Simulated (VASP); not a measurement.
Wanted: the native input for a VASP 6.6.1 run.

```yaml
Task: single point
Functional: r2SCAN
Potentials_or_basis: VASP PAW PBE potentials, release 64 (Ga_d, N)
Cutoff: 520 eV
k_mesh: 10 × 10 × 3
Occupations: gaussian, width 0.05 eV
Spin: no spin polarisation
Dipole_correction: no
Further_INCAR_settings: ALGO = Normal; EDIFF = 1e-06; NBANDS = 46
```

GaN:

```
Ga N
1.0
    -3.18310    0.00000    0.00000
    -1.59155   -2.75664    0.00000
     0.00000    0.00000   16.36719
Ga N
4 4
Direct
  0.33333 0.33333 0.09869
  0.33333 0.33333 0.41540
  0.66667 0.66667 0.57375
  0.66667 0.66667 0.25704
  0.33333 0.33333 0.53472
  0.33333 0.33333 0.21802
  0.66667 0.66667 0.05966
  0.66667 0.66667 0.37637
```

These files were run (other wordings do the same):

POSCAR

```
GaN
1.0
   -3.1830984305      0.0000000000      0.0000000000
   -1.5915492152     -2.7566441035      0.0000000000
    0.0000000000      0.0000000000     16.3671924820
Ga N
4 4
Direct
    0.3333333333      0.3333333333      0.0986889456
    0.3333333333      0.3333333333      0.4153954453
    0.6666666667      0.6666666667      0.5737486951
    0.6666666667      0.6666666667      0.2570421954
    0.3333333333      0.3333333333      0.5347240538
    0.3333333333      0.3333333333      0.2180175541
    0.6666666667      0.6666666667      0.0596643043
    0.6666666667      0.6666666667      0.3763708040
```

INCAR.step1

```
PREC = Accurate ; ENCUT = 520
ISMEAR = 0 ; SIGMA = 0.05
LREAL = False ; LASPH = True
NELM = 100 ; NBANDS = 46
GGA = PE ; ALGO = Normal
EDIFF = 1E-4 ; LWAVE = True
LCHARG = False
```

INCAR.step2

```
PREC = Accurate ; ENCUT = 520
EDIFF = 1E-6 ; ISMEAR = 0
SIGMA = 0.05 ; LREAL = False
LASPH = True ; NELM = 100
ALGO = Normal ; ISIF = 2
LWAVE = False ; LCHARG = True
METAGGA = R2SCAN ; LMIXTAU = True
LELF = True ; LVHAR = True
NBANDS = 46 ; ISTART = 1
```

KPOINTS

```
regular mesh
0
Gamma
  10 10 3
```

Potentials or basis: VASP PAW PBE potentials, release 64 (Ga_d, N).

Command:

```sh
$ cat potpaw_PBE.64/Ga_d/POTCAR potpaw_PBE.64/N/POTCAR > POTCAR
$ cp INCAR.step1 INCAR
$ mpirun -np 1 vasp_std > vasp.out
$ cp INCAR.step2 INCAR
$ mpirun -np 1 vasp_std > vasp.out
```

It gave:

```yaml
Pressure: 0.2 GPa
Largest_force: 2.084 eV/Å
Band_gap_on_the_k_mesh: zero (band 36 reaches 2.21 eV, above the bottom of band 37 at 1.70 eV)
```

Caveat: the PAW data sets were made with another functional, which shifts forces and pressure a little.

It took 10 min on 1 thread of Intel(R) Xeon(R) 6975P-C (Granite Rapids), on a shared host, peak memory 0.38 GiB.
